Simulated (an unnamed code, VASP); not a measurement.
## TaC: VASP beside the unnamed code

File INCAR:

```
SYSTEM = TaC
PREC = Accurate
ENCUT = 600
EDIFF = 1E-6
ISMEAR = -1
SIGMA = 0.0334
LREAL = .False.
LASPH = .True.
NELM = 120
ALGO = Normal
ISIF = 2
LWAVE = .False.
LCHARG = .True.
GGA = PE
LELF = .True.
LVHAR = .True.
NBANDS = 14
GGA_COMPAT = .False.
```

The input KPOINTS:

```
regular mesh
0
Gamma
  7 7 7
  0 0 0
```

File POSCAR:

```
TaC
1.0
    0.0000000000      2.2029680000      2.2029680000
    2.2029680000      0.0000000000      2.2029680000
    2.2029680000      2.2029680000      0.0000000000
C Ta
1 1
Direct
    0.0000000000      0.0000000000      0.0000000000
    0.5000000000      0.5000000000      0.5000000000
```

Input for the unnamed code:

```yaml
crystal:
  lattice:
    - [0.0, 2.202968, 2.202968]
    - [2.202968, 0.0, 2.202968]
    - [2.202968, 2.202968, 0.0]
  atoms:
    - { symbol: C, position: [0.0, 0.0, 0.0] }
    - { symbol: Ta, position: [0.5, 0.5, 0.5] }
  symmetry: { tolerance: 0.0003 }
kpoints:
  mp_grid: { grid: [7, 7, 7], shift: [0, 0, 0] }
magnetization:
  spin_polarized: false
scf:
  occupations: { method: fermi_dirac, width: 0.0334 }
hamiltonian:
  pseudopotentials: { kind: paw }
  xc: pbe
basis:
  ecutwfc: 420
  ecutrho_ratio: 6
output:
  forces: true
  stress: true
  eigenvalues: true
```

Alike in both runs: task single point; functional PBE; k mesh 7 × 7 × 7; occupations fermi-dirac, width 0.0334 eV; no spin polarisation.

|  | VASP | unnamed code |
| --- | --- | --- |
| version | VASP 6.6.1 | unnamed code |
| potentials or method | VASP PAW PBE potentials, release 64 (C, Ta_pv), cutoff 600 eV | PAW plane waves |
| valence electrons in the cell | 15 | 17 |

VASP gave:

```
gap on the k mesh at the Fermi level (eV) : none
pressure (GPa)                            : 17.5
```

What did the unnamed code give for the same quantities?

gap on the k mesh at the Fermi level (eV): none; pressure (GPa): 16.8.

A gap of «none» marks a metal or a gap that the smearing closes. VASP's potentials hold 15 valence electrons a cell and the unnamed code's 17, so a difference there can come from the potentials and not from the codes.

Spin-orbit coupling is off throughout.

Cost of the runs:

- unnamed code: 0.28 s of wall time on 1 thread of an AMD EPYC 9R45 (Zen 5), started by `dft run input.yaml --threads 1 --pin off --max-ram 2560MiB --backend cpu --events-out ev --progress --plain --runs-dir out`.

Each time is that of a single run on a shared host, so it is rough. A run may also have computed things that aren't shown. The unnamed code was a development build.
